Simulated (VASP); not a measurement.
A run of VASP 6.6.1 is set up as follows.

Contents of INCAR:

```
ALGO = Normal ; EDIFF = 1E-6
ENCUT = 600 ; GGA = CA
GGA_COMPAT = False ; ISIF = 2
ISMEAR = 0 ; LASPH = True
LCHARG = True ; LELF = True
LREAL = False ; LVHAR = True
LWAVE = False ; NBANDS = 11
NELM = 120 ; PREC = Accurate
SIGMA = 0.01
```

File KPOINTS:

```
k-points
0
Gamma
  8 8 8
```

The input POSCAR:

```
AlN
1.0
    0.0000000000      2.1602873785      2.1602873785
    2.1602873785      0.0000000000      2.1602873785
    2.1602873785      2.1602873785      0.0000000000
Al N
1 1
Direct
    0.0000000000      0.0000000000      0.0000000000
    0.2500000000      0.2500000000      0.2500000000
```

Potentials or basis: VASP PAW LDA potentials, release 64 (Al, N).

Launch:

```bash
$ cat potpaw_LDA.64/Al/POTCAR potpaw_LDA.64/N/POTCAR > POTCAR
$ mpirun -np 1 vasp_std > vasp.out
```

**Question.** Predict the pressure.

**Answer.** 3.9 GPa.

**Question.** Estimate the band gap on the k mesh.

**Answer.** 3.24 eV (least direct gap 4.53 eV).

Caveat: the cell stands under pressure. A k mesh can miss the band edges.

Cost: the LDA single point behind this (2 atoms in its input) needed 6.4 s (wall time) on one MPI rank of Intel Xeon 8481C. The host was shared with other jobs.
